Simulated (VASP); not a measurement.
# Co (Fddd) in VASP: notebook

Runs on Co. Level: BLYP. Tasks: single point.

All numbers are computed with VASP 6.6.1; they aren't measurements. Logs are shortened: lines on timing, memory, paths and dates and some standing lists are left out, and cuts for length are marked.

## Step 1: The cell of the first run

The typed cell holds 2 atoms: a = 3.375 Å, b = 3.375 Å, c = 3.376 Å, α = 98.01°, β = 98.01°, γ = 136.16°.

## Step 2: Single point, BLYP (12.36 Å³/atom)

File INCAR:

```
SYSTEM = Co
AGGAC = 1.0
AGGAX = 1.0
ALDAC = 0.0
ALDAX = 1.0
ALGO = Normal
EDIFF = 1E-7
ENCUT = 520
GGA = B5
ISIF = 2
ISMEAR = -1
LASPH = .TRUE.
LCHARG = .FALSE.
LREAL = .FALSE.
LWAVE = .FALSE.
NBANDS = 16
NELM = 60
PREC = Accurate
SIGMA = 0.1
```

File KPOINTS:

```
k-points
0
G
  16 16 11
  0 0 0
```

File POSCAR:

```
Co
1.0
   -2.2140272817      2.2140448923      1.2600406139
    2.2140448923     -2.2140272817      1.2600406139
    2.2149585867      2.2149585867     -1.2600083602
Co
2
Direct
    0.0000023959      0.9999976041      1.0000000000
    0.7499976041      0.2500023959      0.5000000000
```

Potentials or basis: VASP PAW PBE potentials, release 64 (Co).

Launch:

```sh
cat potpaw_PBE.64/Co/POTCAR > POTCAR
mpirun -np 1 vasp_std > vasp.out
```

OUTCAR:

```text
SYSTEM = Co
   EDIFF = 1E-7
   ENCUT = 520
   GGA = B5
   ISIF = 2
   ISMEAR = -1
   LASPH = .TRUE.
   LREAL = .FALSE.
   NELM = 60
   PREC = Accurate

 ion  position               nearest neighbor table
   1  0.000  1.000  0.000-   2 2.30   2 2.30   2 2.30   2 2.30   2 2.91   2 2.91   2 2.91   2 2.91

   2  0.750  0.250  0.500-   1 2.30   1 2.30   1 2.30   1 2.30   1 2.91   1 2.91   1 2.91   1 2.91

  LATTYP: Found a base centered monoclinic cell.
 ALAT       =     2.5200812279
 B/A-ratio  =     2.4849356657
 C/A-ratio  =     1.3397761762
 COS(beta)  =    -0.3731779428

  Lattice vectors:

 A1 = (  -2.2140272817,   2.2140448923,   1.2600406139)
 A2 = (   2.2140448923,  -2.2140272817,   1.2600406139)
 A3 = (   2.2149585867,   2.2149585867,  -1.2600083602)

Analysis of symmetry for initial positions (statically):
=====================================================================
 Subroutine PRICEL returns:
 Original cell was already a primitive cell.

 Routine SETGRP: Setting up the symmetry group for a
 base centered monoclinic supercell.

 Subroutine GETGRP returns: Found  4 space group operations
 (whereof  2 operations were pure point group operations)
 out of a pool of  4 trial point group operations.

The static configuration has the point symmetry C_2 .
 The point group associated with its full space group is C_2h.

Analysis of symmetry for dynamics (positions and initial velocities):
=====================================================================
 Subroutine PRICEL returns:
 Original cell was already a primitive cell.

 Routine SETGRP: Setting up the symmetry group for a
 base centered monoclinic supercell.

 Subroutine GETGRP returns: Found  4 space group operations
 (whereof  2 operations were pure point group operations)
 out of a pool of  4 trial point group operations.

The dynamic configuration has the point symmetry C_2 .
 The point group associated with its full space group is C_2h.

 Subroutine INISYM returns: Found  4 space group operations
 (whereof  2 operations are pure point group operations),
 and found     1 'primitive' translations

----------------------------------------------------------------------------------------

                                     Primitive cell

  volume of cell :      24.7170

  direct lattice vectors                    reciprocal lattice vectors
    -2.214027282  2.214044892  1.260040614    -0.000050366  0.225781545  0.396811029
     2.214044892 -2.214027282  1.260040614     0.225781545 -0.000050366  0.396811029
     2.214958587  2.214958587 -1.260008360     0.225736958  0.225736958 -0.000003155

  length of vectors
     3.375146506  3.375146506  3.376344791     0.456548246  0.456548246  0.319240267

  position of ions in fractional coordinates (direct lattice)
     0.000002396  0.999997604  1.000000000
     0.749997604  0.250002396  0.500000000

  ion indices of the primitive-cell ions
   primitive index   ion index
                 1           1
                 2           2

----------------------------------------------------------------------------------------

 KPOINTS: k-points

Automatic generation of k-mesh.
 Grid dimensions read from file:
 generate k-points for:   16   16   11

 Generating k-lattice:

  Cartesian coordinates                     Fractional coordinates (reciprocal lattice)
    -0.000003148  0.014111347  0.024800689     0.062500000  0.000000000 -0.000000000
     0.014111347 -0.000003148  0.024800689     0.000000000  0.062500000 -0.000000000
     0.020521542  0.020521542 -0.000000287     0.000000000  0.000000000  0.090909091

  Length of vectors
     0.028534265  0.028534265  0.029021842

  Shift w.r.t. Gamma in fractional coordinates (k-lattice)
     0.000000000  0.000000000  0.000000000

 Subroutine IBZKPT returns following result:
 ===========================================

 Found    753 irreducible k-points:

 Following reciprocal coordinates:
            Coordinates               Weight
  0.000000  0.000000  0.000000      1.000000
  0.062500 -0.000000  0.000000      4.000000
  0.125000 -0.000000  0.000000      4.000000
  0.187500 -0.000000  0.000000      4.000000
  0.250000 -0.000000  0.000000      4.000000
  0.312500 -0.000000  0.000000      4.000000
[... 16 lines left out ...]
 -0.125000  0.062500 -0.000000      4.000000
 -0.062500  0.062500  0.000000      2.000000
 [... further k-points ...]
   k-points           NKPTS =    753   k-points in BZ     NKDIM =    753   number of bands    NBANDS=     16
   number of dos      NEDOS =    301   number of ions     NIONS =      2
   total plane-waves  NPLWV =  21952
   dimension x,y,z NGX =    28 NGY =   28 NGZ =   28
   dimension x,y,z NGXF=    56 NGYF=   56 NGZF=   56
   ions per type =               2
   NGX,Y,Z   is equivalent  to a cutoff of  13.79, 13.79, 13.79 a.u.
   NGXF,Y,Z  is equivalent  to a cutoff of  27.58, 27.58, 27.57 a.u.
 SYSTEM =  Co
   PREC   = accura    normal or accurate (medium, high low for compatibility)
   ISTART =      0    job   : 0-new  1-cont  2-samecut
   ICHARG =      2    charge: 1-file 2-atom 10-const
   ISPIN  =      1    spin polarized calculation?
   LNONCOLLINEAR =      F non collinear calculations
   LSORBIT =      F    spin-orbit coupling
   LASPH  =      T    aspherical Exc in radial PAW
   ENCUT  =  520.0 eV  38.22 Ry    6.18 a.u.   6.28  6.28  6.28*2*pi/ulx,y,z
   NELM   =     60;   NELMIN=  2; NELMDL= -5     # of ELM steps
   EDIFF  = 0.1E-06   stopping-criterion for ELM
   LREAL  =      F    real-space projection
   EDIFFG = 0.1E-05   stopping-criterion for IOM
   NSW    =      0    number of steps for IOM
   IBRION =     -1    ionic relax: 0-MD 1-quasi-New 2-CG
   NFREE  =      0    steps in history (QN), initial steepest desc. (CG)
   ISIF   =      2    stress and relaxation
   ISYM   =      2    0-nonsym 1-usesym 2-fastsym
   POTIM  = 0.5000    time-step for ionic-motion
   TEBEG  =    0.0;   TEEND  =   0.0 temperature during run
   PSTRESS=    0.0 pullay stress
   NELECT =      18.0000    total number of electrons
   NUPDOWN=      -1.0000    fix difference up-down
   EMIN   =  10.00;   EMAX   =-10.00  energy-range for DOS
   EFERMI =   0.00;   METHOD = LEGACY
   ISMEAR =    -1;   SIGMA  =   0.10  broadening in eV -4-tet -1-fermi 0-gaus
   EFERMI_NEDOS =   21; number of points for ismear=-14 and -15
   IALGO  =     38    algorithm
   IMIX   =      4    mixing-type and parameters
     AMIX     =   0.40;   BMIX     =  1.00
     AMIX_MAG =   1.60;   BMIX_MAG =  1.00
  volume/ion in A,a.u.               =      12.36        83.40
  Fermi-wavevector in a.u.,A,eV,Ry     =   1.472878  2.783336 29.516070  2.169370
  Thomas-Fermi vector in A             =   2.587839
   LORBIT       =      0    0 simple, 1 ext, 2 COOP (PROOUT), +10 PAW based schemes
   GGA     = B5    functional components
   LHFCALC =     F    Hartree Fock is set to
   AEXX    =    0.0000 exact exchange contribution
   IVDW    =     0    specifies the selected vdW correction
   LEPSILON=     F    determine dielectric tensor
   LRPA    =     F    only Hartree local field effects (RPA)
 non-spin polarized calculation
  energy-cutoff  :      520.00
  volume of cell :       24.72
 maximum number of plane-waves:       682
 NGX is ok and might be reduce to    28
   NGX = 13   NGY = 13   NGZ = 13

 number of electron      17.9999991 magnetization

 Free energy of the ion-electron system (eV)
  ---------------------------------------------------
  ext. energy  EPLUGINS =         0.00000000
  ---------------------------------------------------
  free energy    TOTEN  =       -10.94251773 eV

  energy without entropy =      -10.77161469  energy(sigma->0) =      -10.85706621

 E-fermi :   8.8513     XC(G=0): -11.9987

 val. band max:        8.8510850273   @ k =   0.5000   0.1875   0.4545
 cond. band min:       8.8513682998   @ k =  -0.1875  -0.2500   0.0909
 fundamental gap:      0.0002832724
 Fermi energy:         8.8512992944

 k-point     1 :       0.0000    0.0000    0.0000
  band No.  band energies     occupation
      1       1.0620      2.00000
      2       4.9629      2.00000
      3       5.8625      2.00000
      4       6.4166      2.00000
      5       6.8464      2.00000
      6       8.2847      1.99310
[... 8 lines left out ...]
     15      22.7993      0.00000
     16      30.9890      0.00000

 k-point     2 :       0.0625   -0.0000    0.0000
  band No.  band energies     occupation
      1       1.1943      2.00000
      2       5.0134      2.00000
      3       5.8676      2.00000
      4       6.5038      2.00000
      5       6.8813      2.00000
      6       8.0822      1.99909
[... 8 lines left out ...]
     15      22.9209      0.00000
     16      30.1813      0.00000

 k-point     3 :       0.1250   -0.0000    0.0000
  band No.  band energies     occupation
      1       1.5845      2.00000
      2       5.1572      2.00000
      3       5.8994      2.00000
      4       6.7081      2.00000
      5       6.9697      2.00000
      6       7.7565      1.99996
[... 8 lines left out ...]
     15      23.2467      0.00000
     16      27.4766      0.00000

 k-point     4 :       0.1875   -0.0000    0.0000
  band No.  band energies     occupation
      1       2.2102      2.00000
      2       5.3662      2.00000
      3       5.9634      2.00000
      4       6.7893      2.00000
      5       7.1615      2.00000
      6       7.3996      2.00000
[... 8 lines left out ...]
     15      23.6428      0.00000
     16      25.1990      0.00000
[... 324 lines left out ...]
 k-point    22 :      -0.1875    0.0625   -0.0000
  band No.  band energies     occupation
      1       1.7731      2.00000
      2       5.2262      2.00000
      3       5.9451      2.00000
      4       6.6171      2.00000
      5       6.8971      2.00000
      6       7.8175      1.99994
[... 8 lines left out ...]
     15      24.3838      0.00000
     16      26.8024      0.00000

 k-point    23 :      -0.1250    0.0625   -0.0000
  band No.  band energies     occupation
      1       1.3234      2.00000
      2       5.0662      2.00000
      3       5.8986      2.00000
      4       6.4623      2.00000
      5       6.8322      2.00000
      6       8.1090      1.99881
[... 8 lines left out ...]
     15      23.7050      0.00000
     16      29.2251      0.00000

 k-point    24 :      -0.0625    0.0625    0.0000
  band No.  band energies     occupation
      1       1.1272      2.00000
      2       4.9905      2.00000
      3       5.8779      2.00000
      4       6.3979      2.00000
      5       6.8232      2.00000
      6       8.2763      1.99365
[... 8 lines left out ...]
     15      23.1710      0.00000
     16      30.4146      0.00000

 [... further k-points ...]

------------------------ aborting loop because EDIFF is reached ----------------------------------------

  FORCE on cell =-STRESS in cart. coord.  units (eV):
  Direction    XX          YY          ZZ          XY          YZ          ZX
  --------------------------------------------------------------------------------------
  -------------------------------------------------------------------------------------
  Total       -1.0417956     -1.0417956     -0.9467983      0.0003767     -0.0000248     -0.0000248
  in kB      -67.5299677    -67.5299677    -61.3721705      0.0244161     -0.0016084     -0.0016097
  external PRESSURE =     -65.4773686 kB  Pullay stress =       0.0000000 kB

 VOLUME and BASIS-vectors are now :
 -----------------------------------------------------------------------------
  energy-cutoff  :      520.00
  volume of cell :       24.72
      direct lattice vectors                 reciprocal lattice vectors
    -2.214027282  2.214044892  1.260040614    -0.000050366  0.225781545  0.396811029
     2.214044892 -2.214027282  1.260040614     0.225781545 -0.000050366  0.396811029
     2.214958587  2.214958587 -1.260008360     0.225736958  0.225736958 -0.000003155

 POSITION                                       TOTAL-FORCE (eV/Angst)
 -----------------------------------------------------------------------------------
      2.21403     -2.21402      1.26004        -0.000070      0.000070     -0.000000
      0.00048      2.21450      0.63004         0.000070     -0.000070      0.000000
 -----------------------------------------------------------------------------------
    total drift:                               -0.000000     -0.000000      0.000000

  FREE ENERGIE OF THE ION-ELECTRON SYSTEM (eV)
  ---------------------------------------------------
  free  energy   TOTEN  =       -10.9425177265 eV

  energy  without entropy=      -10.7716146891  energy(sigma->0) =      -10.85706621
```

Wall time 8.8 min (1 thread of Intel Xeon 8259CL, shared host); peak memory 0.37 GiB.

What came out:

```yaml
Free_energy: -10.9425 eV
Pressure: -6.5 GPa
Band_gap_on_the_k_mesh: zero (bands 9 and 10 overlap by 1.13 eV)
```

Levels at points of the mesh, in eV from the Fermi level:
| k point | band 5 | band 6 | band 7 | band 8 | band 9 | band 10 | band 11 | band 12 | band 13 | band 14 |
| --- | --- | --- | --- | --- | --- | --- | --- | --- | --- | --- |
| (0.00, 0.00, 0.00) | -2.00 | -0.57 | -0.57 | -0.51 | -0.51 | 0.49 | 1.04 | 6.90 | 6.92 | 13.20 |
| (0.50, 0.00, 0.00) | -1.29 | -1.11 | -0.89 | -0.31 | 0.25 | 0.33 | 1.70 | 4.58 | 7.89 | 8.41 |
| (0.50, 0.50, 0.00) | -1.91 | -1.91 | -0.75 | -0.75 | 0.00 | 0.00 | 0.31 | 0.31 | 12.98 | 12.98 |

Caveat: the cell stands under tension; the PAW data sets were made with another functional, which shifts forces and pressure a little; the run has no spin polarisation.

(Part 1 of 2 ends here.)
